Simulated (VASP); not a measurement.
# VO2 (P4_2/mnm) in VASP: notebook

Aim: see how the results for VO2 move with the level of theory and the settings. Levels: PBE+U, LDA+U. Tasks: single point.

Program: VASP 6.6.1. These are calculated values, not measurements. Logs are shortened: lines on timing, memory, paths and dates and some standing lists are left out, and cuts for length are marked.

## Step 1: The cell of the first run

The structure is tetragonal, space group P4_2/mnm (No. 136). Conventional cell: a = 4.507 Å, b = 4.507 Å, c = 3.044 Å, α = 90.00°, β = 90.00°, γ = 90.00°. V (site symmetry mmm) has 6 O at 1.91 to 1.99 Å within 2.5 Å. Within 2.6 Å of O (site symmetry m2m) lie 3 V at 1.91 to 1.99 Å and 1 O at 2.55 Å.

## Step 2: Single point, PBE+U, collinear spin, ferromagnetic start

File INCAR:

```
PREC = Accurate ; ENCUT = 600
EDIFF = 1E-6 ; ISMEAR = -1
SIGMA = 0.05 ; LREAL = F
LASPH = T ; NELM = 200
ALGO = Normal ; ISIF = 2
LWAVE = F ; LCHARG = F
ISPIN = 2 ; MAGMOM = 2 2 0 0 0 0
LORBIT = 11 ; LMAXMIX = 4
LDAU = T ; LDAUTYPE = 2
LDAUL = 2 -1 ; LDAUU = 1 0
LDAUJ = 0 0 ; LDAUPRINT = 1
GGA = PE ; NBANDS = 38
GGA_COMPAT = F
```

File KPOINTS:

```
regular mesh
0
Gamma
  6 6 9
```

File POSCAR:

```
VO2
1.0
    4.5072020454      0.0000000000      0.0000000000
    0.0000000000      4.5072020454      0.0000000000
    0.0000000000      0.0000000000      3.0444500000
V O
2 4
Direct
    0.5000000000      0.5000000000      0.5000000000
    0.0000000000      0.0000000000      0.0000000000
    0.2003580000      0.7996420000      0.5000000000
    0.7996420000      0.2003580000      0.5000000000
    0.7003580000      0.7003580000      0.0000000000
    0.2996420000      0.2996420000      0.0000000000
```

Potentials or basis: VASP PAW PBE potentials, release 64 (V_sv, O).

Run with:

```sh
$ cat potpaw_PBE.64/V_sv/POTCAR potpaw_PBE.64/O/POTCAR > POTCAR
$ mpirun -np 1 vasp_std > vasp.out
```

OUTCAR:

```text
PREC = Accurate
   ENCUT = 600
   EDIFF = 1E-6
   ISMEAR = -1
   LREAL = F
   LASPH = T
   NELM = 200
   ISIF = 2
   ISPIN = 2
   LORBIT = 11
   GGA = PE

 ion  position               nearest neighbor table
   1  0.500  0.500  0.500-   3 1.91   4 1.91   5 1.99   6 1.99   5 1.99   6 1.99
   2  0.000  0.000  0.000-   5 1.91   6 1.91   3 1.99   4 1.99   3 1.99   4 1.99
   3  0.200  0.800  0.500-   1 1.91   2 1.99   2 1.99
   4  0.800  0.200  0.500-   1 1.91   2 1.99   2 1.99
   5  0.700  0.700  0.000-   2 1.91   1 1.99   1 1.99
   6  0.300  0.300  0.000-   2 1.91   1 1.99   1 1.99

  LATTYP: Found a simple tetragonal cell.
 ALAT       =     4.5072020454
 C/A-ratio  =     0.6754633960

  Lattice vectors:

 A1 = (   4.5072020454,   0.0000000000,   0.0000000000)
 A2 = (   0.0000000000,   4.5072020454,   0.0000000000)
 A3 = (   0.0000000000,   0.0000000000,   3.0444500000)

Analysis of symmetry for initial positions (statically):
=====================================================================
 Subroutine PRICEL returns:
 Original cell was already a primitive cell.

 Routine SETGRP: Setting up the symmetry group for a
 simple tetragonal supercell.

 Subroutine GETGRP returns: Found 16 space group operations
 (whereof  8 operations were pure point group operations)
 out of a pool of 16 trial point group operations.

The static configuration has the point symmetry D_2h.
 The point group associated with its full space group is D_4h.

Analysis of symmetry for dynamics (positions and initial velocities):
=====================================================================
 Subroutine PRICEL returns:
 Original cell was already a primitive cell.

 Routine SETGRP: Setting up the symmetry group for a
 simple tetragonal supercell.

 Subroutine GETGRP returns: Found 16 space group operations
 (whereof  8 operations were pure point group operations)
 out of a pool of 16 trial point group operations.

The dynamic configuration has the point symmetry D_2h.
 The point group associated with its full space group is D_4h.

Analysis of structural, dynamic, and magnetic symmetry:
=====================================================================
 Subroutine PRICEL returns:
 Original cell was already a primitive cell.

 Routine SETGRP: Setting up the symmetry group for a
 simple tetragonal supercell.

 Subroutine GETGRP returns: Found 16 space group operations
 (whereof  8 operations were pure point group operations)
[... 214 lines left out ...]
  o =  0.3013  v =  0.0000  0.0000  0.0000  0.0000  0.0000 -0.8341 -0.0000  0.5515  0.0000 -0.0000      0.0000  0.0000  0.0000  0.0000  0.0000  0.0000  0.0000  0.0000  0.0000  0.0000
  o =  0.3764  v = -0.8358 -0.0000  0.5490  0.0000 -0.0000  0.0000  0.0000  0.0000  0.0000  0.0000      0.0000  0.0000  0.0000  0.0000  0.0000  0.0000  0.0000  0.0000  0.0000  0.0000
  o =  0.8657  v = -0.5490  0.0000 -0.8358 -0.0000  0.0000  0.0000  0.0000  0.0000  0.0000  0.0000      0.0000  0.0000  0.0000  0.0000  0.0000  0.0000  0.0000  0.0000  0.0000  0.0000

 number of electron      49.9999991 magnetization       1.9999953

 Free energy of the ion-electron system (eV)
  ---------------------------------------------------
  ext. energy  EPLUGINS =         0.00000000
  ---------------------------------------------------
  free energy    TOTEN  =       -49.92345865 eV

  energy without entropy =      -49.90607309  energy(sigma->0) =      -49.91476587

 E-fermi :   5.4734     XC(G=0): -11.5323

 val. band max:        5.4272933964   @ k =   0.1667   0.1667   0.2222
 cond. band min:       5.5254756229   @ k =   0.1667   0.1667   0.2222
 fundamental gap:      0.0981822265
 Fermi energy:         5.4734385480

 spin component 1

 k-point     1 :       0.0000    0.0000    0.0000
  band No.  band energies     occupation
      1     -60.4349      1.00000
      2     -60.4265      1.00000
      3     -34.4129      1.00000
      4     -34.4129      1.00000
      5     -34.1157      1.00000
      6     -34.0952      1.00000
[... 1913 lines left out ...]
     36      15.7430      0.00000
     37      19.0389      0.00000

 [... further k-points ...]

 [bands above 37 left out]

------------------------ aborting loop because EDIFF is reached ----------------------------------------

  FORCE on cell =-STRESS in cart. coord.  units (eV):
  Direction    XX          YY          ZZ          XY          YZ          ZX
  --------------------------------------------------------------------------------------
  -------------------------------------------------------------------------------------
  Total       -1.3035528     -1.3035528     -2.7338807     -0.0000000      0.0000000      0.0000000
  in kB      -33.7688527    -33.7688527    -70.8218451     -0.0000000      0.0000000      0.0000000
  external PRESSURE =     -46.1198502 kB  Pullay stress =       0.0000000 kB

 VOLUME and BASIS-vectors are now :
 -----------------------------------------------------------------------------
  energy-cutoff  :      600.00
  volume of cell :       61.85
      direct lattice vectors                 reciprocal lattice vectors
     4.507202045  0.000000000  0.000000000     0.221867134  0.000000000  0.000000000
     0.000000000  4.507202045  0.000000000     0.000000000  0.221867134  0.000000000
     0.000000000  0.000000000  3.044450000     0.000000000  0.000000000  0.328466554

 POSITION                                       TOTAL-FORCE (eV/Angst)
 -----------------------------------------------------------------------------------
      2.25360      2.25360      1.52222         0.000000      0.000000      0.000000
      0.00000      0.00000      0.00000         0.000000      0.000000      0.000000
      0.90305      3.60415      1.52222         0.032135     -0.032135      0.000000
      3.60415      0.90305      1.52222        -0.032135      0.032135      0.000000
      3.15666      3.15666      0.00000         0.032135      0.032135      0.000000
      1.35055      1.35055      0.00000        -0.032135     -0.032135      0.000000
 -----------------------------------------------------------------------------------
    total drift:                                0.000000      0.000000      0.000000

  FREE ENERGIE OF THE ION-ELECTRON SYSTEM (eV)
  ---------------------------------------------------
  free  energy   TOTEN  =       -49.9234586451 eV

  energy  without entropy=      -49.9060730944  energy(sigma->0) =      -49.91476587

 total charge

# of ion       s       p       d       tot
------------------------------------------
    1        2.270   6.304   2.797  11.371
    2        2.270   6.304   2.797  11.371
    3        1.567   3.467   0.000   5.033
    4        1.567   3.467   0.000   5.033
    5        1.567   3.467   0.000   5.033
    6        1.567   3.467   0.000   5.033
--------------------------------------------------
tot         10.807  26.474   5.594  42.876

 magnetization (x)

# of ion       s       p       d       tot
------------------------------------------
    1        0.015   0.012   1.047   1.074
    2        0.015   0.012   1.047   1.074
    3       -0.002  -0.055   0.000  -0.056
    4       -0.002  -0.055   0.000  -0.056
    5       -0.002  -0.055   0.000  -0.056
    6       -0.002  -0.055   0.000  -0.056
--------------------------------------------------
tot          0.023  -0.195   2.094   1.922
```

OSZICAR:

```text
N       E                     dE             d eps       ncg     rms          rms(c)
DAV:   1     0.662270818875E+03    0.66227E+03   -0.29458E+04  7600   0.159E+03
DAV:   2    -0.145895480078E+02   -0.67686E+03   -0.63221E+03  7996   0.483E+02
DAV:   3    -0.664207174829E+02   -0.51831E+02   -0.51056E+02  8628   0.143E+02
DAV:   4    -0.671469705397E+02   -0.72625E+00   -0.72498E+00  8500   0.181E+01
DAV:   5    -0.671529789650E+02   -0.60084E-02   -0.60075E-02  8446   0.175E+00    0.442E+01
DAV:   6    -0.540287275555E+02    0.13124E+02   -0.59461E+01  8806   0.722E+01    0.271E+01
DAV:   7    -0.522729881340E+02    0.17557E+01   -0.38508E+01  7814   0.616E+01    0.204E+01
DAV:   8    -0.503975433951E+02    0.18754E+01   -0.29153E+00  8196   0.148E+01    0.902E+00
DAV:   9    -0.499143026423E+02    0.48324E+00   -0.91968E-01  9486   0.993E+00    0.236E+00
DAV:  10    -0.499182631528E+02   -0.39605E-02   -0.15236E-01  8236   0.333E+00    0.161E+00
DAV:  11    -0.499269946212E+02   -0.87315E-02   -0.21502E-02  8344   0.132E+00    0.705E-01
DAV:  12    -0.499239810376E+02    0.30136E-02   -0.35302E-03  8164   0.695E-01    0.240E-01
DAV:  13    -0.499233297193E+02    0.65132E-03   -0.10195E-03  8916   0.347E-01    0.956E-02
DAV:  14    -0.499234859908E+02   -0.15627E-03   -0.27274E-04  8120   0.958E-02    0.854E-02
DAV:  15    -0.499234785033E+02    0.74875E-05   -0.47435E-05  8478   0.518E-02    0.558E-02
DAV:  16    -0.499234663282E+02    0.12175E-04   -0.41136E-05  8706   0.454E-02    0.283E-02
DAV:  17    -0.499234592124E+02    0.71158E-05   -0.76175E-06  8474   0.302E-02    0.102E-02
DAV:  18    -0.499234586451E+02    0.56725E-06   -0.18282E-06  5988   0.126E-02
   1 F= -.49923459E+02 E0= -.49914766E+02  d E =-.173856E-01  mag=     2.0000
```

It took 8.4 min on 1 thread of Oxide Virtual Turin-like, shared host; peak memory 0.3 GiB.

Results:

```
Free energy                                           : -49.9235 eV
Pressure                                              : -4.6 GPa
Largest force                                         : 0.045 eV/Å
Band gap on the k mesh                                : zero (filled and empty bands overlap)
Net moment                                            : 2.00 μB per cell
Site moments                                          : V +1.07; O -0.06 μB
Valence electrons inside the program's atomic spheres : V 11.37; O 5.03
```

Forces on the atoms (eV/Å):
```
V    0.000  0.000  0.000
V    0.000  0.000  0.000
O    0.032 -0.032  0.000
O   -0.032  0.032  0.000
O    0.032  0.032  0.000
O   -0.032 -0.032  0.000
```

Stress tensor (GPa, compression positive):
```
-3.38  0.00  0.00
 0.00 -3.38  0.00
 0.00  0.00 -7.08
```

Eigenvalues of the final occupation matrices:
```csv
site,spin,trace,eigenvalues
site 1 d,1,1.94,0.19 0.22 0.29 0.38 0.87
site 1 d,2,0.89,0.06 0.12 0.14 0.27 0.30
site 2 d,1,1.94,0.19 0.22 0.29 0.38 0.87
site 2 d,2,0.89,0.06 0.12 0.14 0.27 0.30
```

Caveat: the cell stands under tension. The state reached can hang on the start; a lower one may exist.

## Step 3: Single point, LDA+U, collinear spin, ferromagnetic start

File INCAR:

```
SYSTEM = VO2
  ALGO = Normal
  EDIFF = 1E-6
  ENCUT = 600
  GGA_COMPAT = .False.
  ISIF = 2
  ISMEAR = -1
  ISPIN = 2
  LASPH = .True.
  LCHARG = .True.
  LDAU = .True.
  LDAUJ = 0 0
  LDAUL = 2 -1
  LDAUPRINT = 1
  LDAUTYPE = 2
  LDAUU = 1 0
  LELF = .True.
  LMAXMIX = 4
  LORBIT = 11
  LREAL = .False.
  LVHAR = .True.
  LWAVE = .False.
  MAGMOM = 2 2 0 0 0 0
  NBANDS = 38
  NELM = 200
  PREC = Accurate
  SIGMA = 0.05
```

File KPOINTS:

```
k-points
0
Gamma
  6 6 9
  0 0 0
```

POSCAR is that of step 2.

Potentials or basis: VASP PAW LDA potentials, release 64 (V_sv, O).

Run with:

```sh
$ cat potpaw_LDA.64/V_sv/POTCAR potpaw_LDA.64/O/POTCAR > POTCAR
$ mpirun -np 1 vasp_std > vasp.out
```

Wall time 8.1 min (1 thread of Oxide Virtual Turin-like, shared host); peak memory 0.27 GiB.

It converged, with:

```
Free energy                                           : -54.8856 eV
Pressure                                              : -20.5 GPa
Largest force                                         : 0.290 eV/Å
Band gap on the k mesh                                : zero (filled and empty bands overlap)
Net moment                                            : 2.00 μB per cell
Site moments                                          : V +1.08; O -0.07 μB
Valence electrons inside the program's atomic spheres : V 11.41; O 4.99
```

Forces on the atoms (eV/Å):
```
V    0.000  0.000  0.000
V    0.000  0.000  0.000
O   -0.205  0.205  0.000
O    0.205 -0.205  0.000
O   -0.205 -0.205  0.000
O    0.205  0.205  0.000
```

Stress tensor (GPa, compression positive):
```
-14.25   0.00   0.00
  0.00 -14.25   0.00
  0.00   0.00 -32.88
```

Levels at points of the mesh, in eV from the Fermi level:
Spin up:
| k point | band 23 | band 24 | band 25 | band 26 | band 27 | band 28 | band 29 | band 30 |
| --- | --- | --- | --- | --- | --- | --- | --- | --- |
| (0.00, 0.00, 0.00) | -1.55 | -1.03 | -0.82 | -0.51 | -0.31 | -0.31 | -0.31 | 1.84 |
| (0.50, 0.00, 0.00) | -1.81 | -1.81 | -0.16 | -0.16 | 0.42 | 0.42 | 0.96 | 0.96 |
| (0.50, 0.50, 0.00) | -2.40 | -2.40 | -0.75 | -0.75 | -0.28 | -0.28 | 1.37 | 1.37 |
Spin down:
| k point | band 20 | band 21 | band 22 | band 23 | band 24 | band 25 | band 26 | band 27 | band 28 | band 29 |
| --- | --- | --- | --- | --- | --- | --- | --- | --- | --- | --- |
| (0.00, 0.00, 0.00) | -3.69 | -2.05 | -1.65 | -1.65 | -1.17 | 0.64 | 0.75 | 0.83 | 0.88 | 0.88 |
| (0.50, 0.00, 0.00) | -4.38 | -3.21 | -3.21 | -1.92 | -1.92 | 1.18 | 1.18 | 1.52 | 1.52 | 1.91 |
| (0.50, 0.50, 0.00) | -3.28 | -2.84 | -2.84 | -2.44 | -2.44 | 0.63 | 0.63 | 0.91 | 0.91 | 2.19 |

Eigenvalues of the final occupation matrices:
```tsv
site	spin	trace	eigenvalues
site 1 d	1	1.96	0.32 0.36 0.36 0.40 0.52
site 1 d	2	0.90	0.08 0.12 0.14 0.27 0.30
site 2 d	1	1.96	0.32 0.36 0.36 0.40 0.52
site 2 d	2	0.90	0.08 0.12 0.14 0.27 0.30
```

Caveat: the stress differs along the axes, from -33 to -14 GPa. The state reached can hang on the start; a lower one may exist.

The gap in the log of VASP goes by the Fermi energy; the results here count the filled bands.